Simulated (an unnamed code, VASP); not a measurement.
## One calculation of Ga2O3, two programs

File INCAR:

```
ALGO = Normal ; EDIFF = 1E-7
EDIFFG = -0.003 ; ENCUT = 600
IBRION = 2 ; ISIF = 3
ISMEAR = 0 ; LASPH = True
LCHARG = False ; LREAL = False
LWAVE = False ; NELM = 100
NSW = 100 ; PREC = Accurate
SIGMA = 0.01
```

The input KPOINTS:

```
k-points
0
Gamma
  6 6 5
```

The input POSCAR:

```
Ga2O3
1.0
    6.1070000000     -1.5185500000      0.0000000000
    6.1070000000      1.5185500000      0.0000000000
   -1.3859888959      0.0000000000      5.6300087380
Ga O
4 6
Direct
    0.0905000000      0.0905000000      0.7946000000
    0.9095000000      0.9095000000      0.2054000000
    0.6586600000      0.6586600000      0.3140200000
    0.3413400000      0.3413400000      0.6859800000
    0.1645000000      0.1645000000      0.1098000000
    0.8355000000      0.8355000000      0.8902000000
    0.1733000000      0.1733000000      0.5632000000
    0.8267000000      0.8267000000      0.4368000000
    0.4959000000      0.4959000000      0.2566000000
    0.5041000000      0.5041000000      0.7434000000
```

Input for the unnamed code:

```yaml
crystal:
  lattice:
    - [6.107, -1.51855, 0.0]
    - [6.107, 1.51855, 0.0]
    - [-1.3859888959, 0.0, 5.630008738]
  atoms:
    - { symbol: Ga, position: [0.0905, 0.0905, 0.7946] }
    - { symbol: Ga, position: [0.9095, 0.9095, 0.2054] }
    - { symbol: Ga, position: [0.65866, 0.65866, 0.31402] }
    - { symbol: Ga, position: [0.34134, 0.34134, 0.68598] }
    - { symbol: O, position: [0.1645, 0.1645, 0.1098] }
    - { symbol: O, position: [0.8355, 0.8355, 0.8902] }
    - { symbol: O, position: [0.1733, 0.1733, 0.5632] }
    - { symbol: O, position: [0.8267, 0.8267, 0.4368] }
    - { symbol: O, position: [0.4959, 0.4959, 0.2566] }
    - { symbol: O, position: [0.5041, 0.5041, 0.7434] }
scf:
  occupations: { method: fixed }
output:
  forces: true
  stress: true
  eigenvalues: true
  write_density: true
  write_potential: true
  elf: true
  volumetric_format: npy
kpoints:
  mp_grid: { grid: [6, 6, 5] }
hamiltonian:
  xc: lda
relax:
  f_tol: 0.003
  max_steps: 80
  cell: { stress_tol: 0.03 }
```

Alike in both runs: task relaxation of cell and atoms; functional LDA; k mesh 6 × 6 × 5; no spin polarisation.

|  | VASP | unnamed code |
| --- | --- | --- |
| version | VASP 6.6.1 | unnamed code |
| potentials or method | VASP PAW LDA potentials, release 64 (Ga_d, O) | scalar-relativistic, plane waves, PAW |
| plane-wave cutoff (eV) | 600 | 420 |
| occupations | gaussian, width 0.01 eV | fixed |
| valence electrons in the cell | 88 | 88 |

The unnamed code gave:

* gap on the k mesh at the Fermi level, each at its own relaxed structure (eV): 2.52
* relaxed volume (Å³/atom): 10.22
* relaxed length of the cell vector where the two differ most in proportion (Å): 5.751

**Question.** Which values does VASP return?

**Answer.** gap on the k mesh at the Fermi level, each at its own relaxed structure (eV): 2.46; relaxed volume (Å³/atom): 10.29; relaxed length of the cell vector where the two differ most in proportion (Å): 5.764.

LDA's correlation is that of Perdew and Zunger in VASP and of Perdew and Wang (1992) in the unnamed code.

How long it took:

|  | unnamed code | VASP |
| --- | --- | --- |
| wall time | 37 s | not given |
| run on | 4 threads | 1 core |
| processor | Intel Xeon Platinum 8375C (Ice Lake) | virtual AMD Turin |
| launch command | `dft run input.yaml --threads 4 --pin off --max-ram 16384MiB --backend cpu --events-out ev --progress --plain --runs-dir out` | `mpirun -np 1 vasp_std > vasp.out` |

Each run was timed once on a host shared with other jobs, which can slow it. The unnamed code's time covers its whole relaxation, of 9 steps. The unnamed code was a development build. These times show the scale of the cost.
